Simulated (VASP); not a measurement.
Set up this calculation in VASP 6.6.1, as the native input.

```
Task                   : single point
Functional             : LDA
Potentials or basis    : VASP PAW LDA potentials, release 64 (Ba_sv, Li_sv, F_h)
Cutoff                 : 1350 eV
k mesh                 : 6 × 6 × 6
Occupations            : gaussian, width 0.05 eV
Spin                   : no spin polarisation
Dipole correction      : no
Further INCAR settings : ALGO = Normal; EDIFF = 1e-06; NBANDS = 25
```

The structure of BaLiF3 lies in POSCAR:

```
BaLiF3
1.0
    3.5897234760      0.0000000000      0.0000000000
    0.0000000000      3.5897234760      0.0000000000
    0.0000000000      0.0000000000      3.9885816400
Ba Li F
1 1 3
Direct
    0.0000000000      0.0000000000      0.0000000000
    0.5000000000      0.5000000000      0.5000000000
    0.0000000000      0.5000000000      0.5000000000
    0.5000000000      0.5000000000      0.0000000000
    0.5000000000      0.0000000000      0.5000000000
```

This cell differs from its parent crystal: strain -0.1000 x Voigt [1, 1, 0, 0, 0, 0].

One way to write it, as run:

INCAR

```
  PREC = Accurate
  ENCUT = 1350
  EDIFF = 1E-6
  ISMEAR = 0
  SIGMA = 0.05
  LREAL = F
  LASPH = T
  NELM = 120
  ALGO = Normal
  ISIF = 2
  LWAVE = F
  LCHARG = T
  GGA = CA
  LELF = T
  LVHAR = T
  NBANDS = 25
  GGA_COMPAT = F
```

KPOINTS

```
Automatic mesh
0
Gamma
  6 6 6
```

Potentials or basis: VASP PAW LDA potentials, release 64 (Ba_sv, Li_sv, F_h).

Run with:

```console
$ cat potpaw_LDA.64/Ba_sv/POTCAR potpaw_LDA.64/Li_sv/POTCAR potpaw_LDA.64/F_h/POTCAR > POTCAR
$ mpirun -np 1 vasp_std > vasp.out
```

It gave:

The pressure is 20.8 GPa and the band gap on the k mesh is 5.82 eV (least direct gap 5.91 eV).

Caveat: the cell differs from its parent crystal (strain -0.1000 x Voigt [1, 1, 0, 0, 0, 0]); the stress differs along the axes, from 8 to 27 GPa; spin-orbit coupling is left out, which moves the levels of the heavy elements.

Wall time 84 s on 1 thread of Intel(R) Xeon(R) 6975P-C (Granite Rapids), with other jobs on the host, peak memory 0.41 GiB.
